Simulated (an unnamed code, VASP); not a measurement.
# CaPd: VASP beside the unnamed code

```
Ca Pd
1.0
     3.52660   -0.07366   -0.06079
    -0.07366    3.53291    0.00035
    -0.06079    0.00035    3.46578
Ca Pd
1 1
Direct
  0.01256 0.98422 0.03346
  0.51809 0.50853 0.49086
```

Alike in both runs: task single point; functional LDA; k mesh 6 × 6 × 6; occupations gaussian, width 0.1 eV; no spin polarisation.

|  | VASP | unnamed code |
| --- | --- | --- |
| version | VASP 6.6.1 | unnamed code |
| potentials or method | VASP PAW LDA potentials, release 64 (Ca_sv, Pd), cutoff 520 eV | plane waves, PAW |
| valence electrons in the cell | 20 | 28 |

VASP gave:

* pressure (GPa): -3.8
* traceless stress, the component that is largest in VASP (GPa): 1.06
* rms of the force components (eV/Å): 0.212

Q: What did the unnamed code give for the same quantities?

A: Pressure (GPa): -4.1; traceless stress, the component that is largest in VASP (GPa): 1.04; rms of the force components (eV/Å): 0.207.

LDA's correlation is that of Perdew and Zunger in VASP and of Perdew and Wang (1992) in the unnamed code. Atom by atom the forces differ by 0.006 eV/Å (rms over components). VASP's potentials hold 20 valence electrons a cell and the unnamed code's 28, so a difference there can come from the potentials and not from the codes. The unnamed code's warnings: stress scf threshold loose.
